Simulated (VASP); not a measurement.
Write the native input for VASP 6.6.1 that does the following.

```yaml
Task: relaxation of cell and atoms
Functional: PBE
Potentials_or_basis: VASP PAW PBE potentials, release 64 (Ag)
Cutoff: 500 eV
k_mesh: 16 × 16 × 16
Occupations: fermi-dirac, width 0.08 eV
Spin: no spin polarisation
Dipole_correction: no
Further_INCAR_settings: ALGO = Normal; EDIFF = 1e-07; IBRION = 2; EDIFFG = -0.005; NSW = 100; ISIF = 3
```

The structure of Ag lies in POSCAR:

```
Ag
1.0
    0.0000000000      1.9586947019      1.9586947019
    1.9586947019      0.0000000000      1.9586947019
    1.9586947019      1.9586947019      0.0000000000
Ag
1
Direct
    0.0000000000      0.0000000000      0.0000000000
```

These files were run (other wordings do the same):

INCAR

```
ALGO = Normal
EDIFF = 1E-7
EDIFFG = -0.005
ENCUT = 500
GGA = PE
GGA_COMPAT = F
IBRION = 2
ISIF = 3
ISMEAR = -1
LASPH = T
LCHARG = F
LREAL = F
LWAVE = F
NELM = 120
NELMIN = 4
NSW = 100
PREC = Accurate
SIGMA = 0.08
```

KPOINTS

```
k-points
0
Gamma
  16 16 16
```

Potentials or basis: VASP PAW PBE potentials, release 64 (Ag).

Run with:

```bash
$ cat potpaw_PBE.64/Ag/POTCAR > POTCAR
$ mpirun -np 1 vasp_std > vasp.out
```

Results of the run:

- Relaxed volume: 17.84 Å³/atom
- Relaxed cell: a = 2.933 Å, b = 2.933 Å, c = 2.933 Å, α = 60.00°, β = 60.00°, γ = 60.00°
- Space group after relaxing (to 0.1 Å): Fm-3m (No. 225)
- Energy gained by relaxing: 183.7 meV/atom
- Ionic steps: 20
- Pressure after relaxing: 0.0 GPa
- Band gap on the k mesh: zero (an odd number of electrons rules out a gap without spin polarisation)

Caveat: the volume moved by over 15 % at a fixed basis, so the end points are rough.

It took 2.9 min on 1 thread of Intel Xeon 8481C (shared host), peak memory 0.15 GiB.
